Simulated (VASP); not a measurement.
# Li6Pb3N (Fm-3m) in VASP: further runs

Runs on Li6Pb3N. Level: PBE. Tasks: single point.

Program: VASP 6.6.1. These are calculated values, not measurements. Logs are shortened: lines on timing, memory, paths and dates and some standing lists are left out, and cuts for length are marked.

## (1) The cell of the first run

Symmetry: Fm-3m, No. 225, cubic system. The conventional cell has a = 8.917 Å, b = 8.917 Å, c = 8.917 Å, α = 90.00°, β = 90.00°, γ = 90.00°. Within 3.7 Å of Pb (site symmetry m-3m) lie 6 Li at 2.83 Å. Pb (site symmetry -43m) has 12 Li at 3.21 Å and 4 Pb at 3.86 Å and 4 N at 3.86 Å within 4.2 Å. N (site symmetry m-3m) has 6 Li at 1.63 Å within 2.2 Å. Li (site symmetry 4mm) has 1 N at 1.63 Å within 2.2 Å.

## (2) Single point, PBE

Contents of INCAR:

```
  ALGO = Normal
  EDIFF = 1E-6
  ENCUT = 750
  GGA = PE
  GGA_COMPAT = False
  ISIF = 2
  ISMEAR = -1
  LASPH = True
  LCHARG = False
  LREAL = False
  LWAVE = False
  NBANDS = 44
  NELM = 120
  PREC = Accurate
  SIGMA = 0.005
```

Contents of KPOINTS:

```
k-points
0
Gamma
  4 4 4
```

Contents of POSCAR:

```
Li6Pb3N
1.0
    0.0000000000      4.4585810000      4.4585810000
    4.4585810000      0.0000000000      4.4585810000
    4.4585810000      4.4585810000      0.0000000000
Pb N Li
3 1 6
Direct
    0.0000000000      0.0000000000      0.0000000000
    0.7500000000      0.7500000000      0.7500000000
    0.2500000000      0.2500000000      0.2500000000
    0.5000000000      0.5000000000      0.5000000000
    0.3176000000      0.6824000000      0.3176000000
    0.3176000000      0.6824000000      0.6824000000
    0.6824000000      0.3176000000      0.6824000000
    0.6824000000      0.3176000000      0.3176000000
    0.3176000000      0.3176000000      0.6824000000
    0.6824000000      0.6824000000      0.3176000000
```

Potentials or basis: VASP PAW PBE potentials, release 64 (Pb_d, N, Li_sv).

Started as:

```console
$ cat potpaw_PBE.64/Pb_d/POTCAR potpaw_PBE.64/N/POTCAR potpaw_PBE.64/Li_sv/POTCAR > POTCAR
$ mpirun -np 1 vasp_std > vasp.out
```

OUTCAR:

```text
EDIFF = 1E-6
   ENCUT = 750
   GGA = PE
   ISIF = 2
   ISMEAR = -1
   LASPH = True
   LREAL = False
   NELM = 120
   PREC = Accurate

 ion  position               nearest neighbor table
   1  0.000  0.000  0.000-   5 2.83   6 2.83   7 2.83   8 2.83   9 2.83  10 2.83   2 3.86   3 3.86
                             2 3.86   2 3.86   2 3.86   3 3.86   3 3.86   3 3.86
   2  0.750  0.750  0.750-   5 3.21   6 3.21   7 3.21   8 3.21   5 3.21   8 3.21   6 3.21   7 3.21
                            10 3.21   9 3.21   9 3.21  10 3.21   1 3.86   1 3.86   1 3.86   1 3.86
   3  0.250  0.250  0.250-   5 3.21   8 3.21   6 3.21   7 3.21   5 3.21   6 3.21   7 3.21   8 3.21
                            10 3.21   9 3.21   9 3.21  10 3.21   1 3.86   1 3.86   1 3.86   1 3.86
   4  0.500  0.500  0.500-   5 1.63   6 1.63   7 1.63   8 1.63   9 1.63  10 1.63
   5  0.318  0.682  0.318-   4 1.63   6 2.30   8 2.30   9 2.30  10 2.30   1 2.83   3 3.21   3 3.21
                             2 3.21   2 3.21
   6  0.318  0.682  0.682-   4 1.63   5 2.30   7 2.30   9 2.30  10 2.30   1 2.83   2 3.21   3 3.21
                             3 3.21   2 3.21
   7  0.682  0.318  0.682-   4 1.63   6 2.30   8 2.30   9 2.30  10 2.30   1 2.83   2 3.21   3 3.21
                             3 3.21   2 3.21
   8  0.682  0.318  0.318-   4 1.63   5 2.30   7 2.30   9 2.30  10 2.30   1 2.83   3 3.21   3 3.21
                             2 3.21   2 3.21
   9  0.318  0.318  0.682-   4 1.63   5 2.30   6 2.30   7 2.30   8 2.30   1 2.83   3 3.21   3 3.21
                             2 3.21   2 3.21
  10  0.682  0.682  0.318-   4 1.63   5 2.30   6 2.30   7 2.30   8 2.30   1 2.83   2 3.21   3 3.21
                             3 3.21   2 3.21

  LATTYP: Found a face centered cubic cell.
 ALAT       =     8.9171620000

  Lattice vectors:

 A1 = (   0.0000000000,   4.4585810000,   4.4585810000)
 A2 = (   4.4585810000,   0.0000000000,   4.4585810000)
 A3 = (   4.4585810000,   4.4585810000,   0.0000000000)

Analysis of symmetry for initial positions (statically):
=====================================================================
 Subroutine PRICEL returns:
 Original cell was already a primitive cell.

 Routine SETGRP: Setting up the symmetry group for a
 face centered cubic supercell.

 Subroutine GETGRP returns: Found 48 space group operations
 (whereof 48 operations were pure point group operations)
 out of a pool of 48 trial point group operations.

The static configuration has the point symmetry O_h .

Analysis of symmetry for dynamics (positions and initial velocities):
=====================================================================
[... 118 lines left out ...]
   TEBEG  =    0.0;   TEEND  =   0.0 temperature during run
   PSTRESS=    0.0 pullay stress
   NELECT =      65.0000    total number of electrons
   NUPDOWN=      -1.0000    fix difference up-down
   EMIN   =  10.00;   EMAX   =-10.00  energy-range for DOS
   EFERMI =   0.00;   METHOD = LEGACY
   ISMEAR =    -1;   SIGMA  =   0.01  broadening in eV -4-tet -1-fermi 0-gaus
   EFERMI_NEDOS =   21; number of points for ismear=-14 and -15
   IALGO  =     38    algorithm
   IMIX   =      4    mixing-type and parameters
     AMIX     =   0.40;   BMIX     =  1.00
     AMIX_MAG =   1.60;   BMIX_MAG =  1.00
  volume/ion in A,a.u.               =      17.73       119.62
  Fermi-wavevector in a.u.,A,eV,Ry     =   1.171762  2.214308 18.681145  1.373025
  Thomas-Fermi vector in A             =   2.308201
   LORBIT       =      0    0 simple, 1 ext, 2 COOP (PROOUT), +10 PAW based schemes
   GGA     = PE    functional components
   LHFCALC =     F    Hartree Fock is set to
   AEXX    =    0.0000 exact exchange contribution
   IVDW    =     0    specifies the selected vdW correction
   LEPSILON=     F    determine dielectric tensor
   LRPA    =     F    only Hartree local field effects (RPA)
 non-spin polarized calculation
  energy-cutoff  :      750.00
  volume of cell :      177.26
 maximum number of plane-waves:      8363
   NGX = 29   NGY = 29   NGZ = 29

 number of electron      64.9999991 magnetization

 Free energy of the ion-electron system (eV)
  ---------------------------------------------------
  ext. energy  EPLUGINS =         0.00000000
  ---------------------------------------------------
  free energy    TOTEN  =       -30.22411993 eV

  energy without entropy =      -30.22201118  energy(sigma->0) =      -30.22306556

 E-fermi :   4.7388     XC(G=0):  -9.1841

 val. band max:        4.6074877700   @ k =   0.5000   0.5000   0.0000
 cond. band min:       4.7442812771   @ k =   0.5000   0.2500   0.0000
 fundamental gap:      0.1367935072
 Fermi energy:         4.7387882157

 k-point     1 :       0.0000    0.0000    0.0000
  band No.  band energies     occupation
      1     -40.8376      2.00000
      2     -40.6953      2.00000
      3     -40.6953      2.00000
      4     -40.6953      2.00000
      5     -40.6288      2.00000
      6     -40.6288      2.00000
[... 365 lines left out ...]
     43       9.9624      0.00000
     44       9.9804      0.00000

------------------------ aborting loop because EDIFF is reached ----------------------------------------

  FORCE on cell =-STRESS in cart. coord.  units (eV):
  Direction    XX          YY          ZZ          XY          YZ          ZX
  --------------------------------------------------------------------------------------
  -------------------------------------------------------------------------------------
  Total       11.5750320     11.5750320     11.5750320     -0.0000000      0.0000000     -0.0000000
  in kB      104.6195398    104.6195398    104.6195398     -0.0000000      0.0000000     -0.0000000
  external PRESSURE =     104.6195398 kB  Pullay stress =       0.0000000 kB

 VOLUME and BASIS-vectors are now :
 -----------------------------------------------------------------------------
  energy-cutoff  :      750.00
  volume of cell :      177.26
      direct lattice vectors                 reciprocal lattice vectors
     0.000000000  4.458581000  4.458581000    -0.112143303  0.112143303  0.112143303
     4.458581000  0.000000000  4.458581000     0.112143303 -0.112143303  0.112143303
     4.458581000  4.458581000  0.000000000     0.112143303  0.112143303 -0.112143303

 POSITION                                       TOTAL-FORCE (eV/Angst)
 -----------------------------------------------------------------------------------
      0.00000      0.00000      0.00000        -0.000000      0.000000      0.000000
      6.68787      6.68787      6.68787        -0.000000      0.000000     -0.000000
      2.22929      2.22929      2.22929        -0.000000      0.000000      0.000000
      4.45858      4.45858      4.45858        -0.000000      0.000000     -0.000000
      4.45858      2.83209      4.45858        -0.000000     -3.598020      0.000000
      6.08507      4.45858      4.45858         3.598020      0.000000      0.000000
      4.45858      6.08507      4.45858        -0.000000      3.598020      0.000000
      2.83209      4.45858      4.45858        -3.598020      0.000000      0.000000
      4.45858      4.45858      2.83209        -0.000000      0.000000     -3.598020
      4.45858      4.45858      6.08507        -0.000000      0.000000      3.598020
 -----------------------------------------------------------------------------------
    total drift:                                0.000000      0.000000      0.000000

  FREE ENERGIE OF THE ION-ELECTRON SYSTEM (eV)
  ---------------------------------------------------
  free  energy   TOTEN  =       -30.2241199346 eV

  energy  without entropy=      -30.2220111778  energy(sigma->0) =      -30.22306556
```

OSZICAR:

```text
N       E                     dE             d eps       ncg     rms          rms(c)
DAV:   1     0.857328444735E+03    0.85733E+03   -0.35738E+04   704   0.212E+03
DAV:   2     0.913448371353E+02   -0.76598E+03   -0.72890E+03   724   0.576E+02
DAV:   3    -0.205382387605E+02   -0.11188E+03   -0.10771E+03   924   0.213E+02
DAV:   4    -0.429209130853E+02   -0.22383E+02   -0.22070E+02  1208   0.607E+01
DAV:   5    -0.453050817707E+02   -0.23842E+01   -0.23750E+01  1240   0.228E+01    0.159E+01
DAV:   6    -0.303295958324E+02    0.14975E+02   -0.36685E+01   956   0.256E+01    0.450E+00
DAV:   7    -0.305563402320E+02   -0.22674E+00   -0.10711E+01  1140   0.113E+01    0.509E+00
DAV:   8    -0.306212923352E+02   -0.64952E-01   -0.39782E+00  1044   0.693E+00    0.280E+00
DAV:   9    -0.302125721725E+02    0.40872E+00   -0.11696E+00   976   0.443E+00    0.107E+00
DAV:  10    -0.302244717160E+02   -0.11900E-01   -0.12704E-01   980   0.189E+00    0.503E-01
DAV:  11    -0.302245638586E+02   -0.92143E-04   -0.25101E-02   976   0.114E+00    0.185E-01
DAV:  12    -0.302241434425E+02    0.42042E-03   -0.52918E-03  1016   0.563E-01    0.421E-02
DAV:  13    -0.302241330469E+02    0.10396E-04   -0.68933E-04  1040   0.202E-01    0.233E-02
DAV:  14    -0.302241216028E+02    0.11444E-04   -0.98951E-05  1020   0.848E-02    0.103E-02
DAV:  15    -0.302241240727E+02   -0.24699E-05   -0.32119E-05   992   0.271E-02    0.800E-03
DAV:  16    -0.302241198504E+02    0.42223E-05   -0.65631E-06   756   0.152E-02    0.177E-03
DAV:  17    -0.302241199346E+02   -0.84226E-07   -0.16858E-06   728   0.706E-03
   1 F= -.30224120E+02 E0= -.30223066E+02  d E =-.210876E-02
```

Wall time 5.6 min (1 thread of Intel Xeon 8481C, shared host); peak memory 0.47 GiB.

Results:

```yaml
Free_energy: -30.2241 eV
Pressure: 10.5 GPa
Largest_force: 3.598 eV/Å
Band_gap_on_the_k_mesh: zero (an odd number of electrons rules out a gap without spin polarisation)
```

Forces on the atoms (eV/Å):
```
Pb   0.000  0.000  0.000
Pb   0.000  0.000  0.000
Pb   0.000  0.000  0.000
N    0.000  0.000  0.000
Li   0.000 -3.598  0.000
Li   3.598  0.000  0.000
Li   0.000  3.598  0.000
Li  -3.598  0.000  0.000
Li   0.000  0.000 -3.598
Li   0.000  0.000  3.598
```

Levels at points of the mesh, in eV from the Fermi level:
| k point | band 30 | band 31 | band 32 | band 33 | band 34 | band 35 |
| --- | --- | --- | --- | --- | --- | --- |
| (0.00, 0.00, 0.00) | -2.03 | -2.03 | -1.18 | -1.18 | -1.18 | 1.41 |
| (0.50, 0.00, 0.00) | -2.32 | -1.83 | -0.47 | -0.47 | 0.25 | 1.01 |
| (0.50, 0.50, 0.00) | -2.25 | -1.60 | -0.13 | 0.59 | 0.59 | 1.67 |

Caveat: the cell stands under pressure; spin-orbit coupling is left out, which moves the levels of the heavy elements; forces of over 1 eV/Å act on the atoms, so gaps and moduli don't describe the material at rest.

## (3) Single point, PBE

Contents of INCAR:

```
  PREC = Accurate
  ENCUT = 750
  EDIFF = 1E-6
  ISMEAR = 1
  SIGMA = 0.0767
  LREAL = False
  LASPH = True
  NELM = 120
  ALGO = Normal
  ISIF = 2
  LWAVE = False
  LCHARG = True
  GGA = PE
  LELF = True
  LVHAR = True
  NBANDS = 44
  NELECT = 64.0
  GGA_COMPAT = False
```

Contents of KPOINTS:

```
Automatic mesh
0
Gamma
  4 4 4
```

POSCAR is that of step 2.

Potentials or basis: VASP PAW PBE potentials, release 64 (Pb_d, N, Li_sv).

Started as:

```console
$ cat potpaw_PBE.64/Pb_d/POTCAR potpaw_PBE.64/N/POTCAR potpaw_PBE.64/Li_sv/POTCAR > POTCAR
$ mpirun -np 1 vasp_std > vasp.out
```

It took 4.3 min on 1 thread of Intel Xeon 8481C, shared host; peak memory 0.48 GiB.

Results (log left out):

```yaml
Free_energy: -34.5986 eV
Largest_force: 3.668 eV/Å
```

Forces on the atoms (eV/Å):
```
Pb   0.000  0.000  0.000
Pb   0.000  0.000  0.000
Pb   0.000  0.000  0.000
N    0.000  0.000  0.000
Li   0.000 -3.668  0.000
Li   3.668  0.000  0.000
Li   0.000  3.668  0.000
Li  -3.668  0.000  0.000
Li   0.000  0.000 -3.668
Li   0.000  0.000  3.668
```

Levels at points of the mesh, in eV from the Fermi level:
```
           k point  band 28  band 29  band 30  band 31  band 32  band 33  band 34  band 35  band 36  band 37
(0.00, 0.00, 0.00)    -2.39    -1.40    -1.40    -1.40    -0.55    -0.55    -0.55     2.00     2.00     2.00
(0.50, 0.00, 0.00)    -2.05    -1.69    -1.69    -1.21     0.12     0.12     0.84     1.65     1.65     2.61
(0.50, 0.50, 0.00)    -1.94    -1.64    -1.64    -0.98     0.49     1.19     1.19     2.23     2.78     2.78
```

Caveat: the cell carries a net charge on a neutralising background, which shifts energy and pressure; the cell is charged against a uniform background, so pressure and absolute levels hang on convention; spin-orbit coupling is left out, which moves the levels of the heavy elements; forces of over 1 eV/Å act on the atoms, so gaps and moduli don't describe the material at rest.

The gap in the log of VASP goes by the Fermi energy; the results here count the filled bands.